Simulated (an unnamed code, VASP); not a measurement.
ZrN in VASP and in the unnamed code

File INCAR:

```
SYSTEM = ZrN
ALGO = Normal
EDIFF = 1E-7
EDIFFG = -0.01
ENCUT = 600
GGA = LIBXC
GGA_COMPAT = .FALSE.
IBRION = 2
ISIF = 3
ISMEAR = -1
LASPH = .TRUE.
LCHARG = .FALSE.
LIBXC1 = GGA_X_B88
LIBXC2 = GGA_C_PBE
LREAL = .FALSE.
LWAVE = .FALSE.
NELM = 120
NELMIN = 4
NSW = 60
PREC = Accurate
SIGMA = 0.05
```

File KPOINTS:

```
k-points
0
G
  10 10 10
  0 0 0
```

Contents of POSCAR:

```
ZrN
1.0
    0.0000000000      2.3000000000      2.3000000000
    2.3000000000      0.0000000000      2.3000000000
    2.3000000000      2.3000000000      0.0000000000
Zr N
1 1
Direct
    0.5000000000      0.5000000000      0.5000000000
    0.0000000000      0.0000000000      0.0000000000
```

File input.yaml:

```yaml
crystal:
  lattice:
    - [0.0, 2.3, 2.3]
    - [2.3, 0.0, 2.3]
    - [2.3, 2.3, 0.0]
  atoms:
    - { symbol: Zr, position: [0.5, 0.5, 0.5] }
    - { symbol: "N", position: [0.0, 0.0, 0.0] }
hamiltonian:
  xc: { exchange: b88, correlation: pbe }
  pseudopotentials: { kind: paw }
kpoints:
  mp_grid: { grid: [10, 10, 10] }
scf:
  occupations: { method: fermi_dirac, width: 0.05 }
output:
  forces: true
  stress: true
  write_density: true
  write_potential: true
  elf: true
  volumetric_format: npy
relax:
  f_tol: 0.01
  max_steps: 40
  cell: { stress_tol: 0.05 }
```

Alike in both runs: task relaxation of cell and atoms; functional b88 exchange, pbe correlation; k mesh 10 × 10 × 10; occupations fermi-dirac, width 0.05 eV; no spin polarisation.

```csv
,VASP,unnamed code
version,VASP 6.6.1,unnamed code
potentials or method,"VASP PAW PBE potentials, release 64 (Zr_sv, N)",unnamed-code PAW
plane-wave cutoff (eV),600,420
valence electrons in the cell,17,17
```

|  | VASP | unnamed code | unnamed code less VASP |
| --- | --- | --- | --- |
| gap on the k mesh at the Fermi level, each at its own relaxed structure (eV) | none | none | - |
| relaxed volume (Å³/atom) | 12.12 | 12.11 | -0.007 |
| relaxed length of the cell vector where the two differ most (Å) | 3.248 | 3.248 | -0.0006 |

VASP's potentials were made for PBE, not for b88 exchange, pbe correlation. A gap of «none» marks a metal or a gap that the smearing closes.

Noted on the unnamed code's run: the plane-wave basis is chosen anew once the cell has moved, so the energies of steps on either side of that aren't comparable.

Cost of the runs:

|  | VASP | unnamed code |
| --- | --- | --- |
| wall time | not given | 2.2 s |
| run on | 1 core | 2 threads |
| processor | Intel Xeon 8259CL | Arm Neoverse V2 |
| launch command | `mpirun -np 1 vasp_std > vasp.out` | `dft run input.yaml --threads 2 --pin off --max-ram 5120MiB --backend cpu --events-out ev --progress --plain --runs-dir out` |

Each run was timed once on a host shared with other jobs, which can slow it. The unnamed code's time covers its whole relaxation, of 4 steps. The unnamed code was a development build. These times show the scale of the cost.
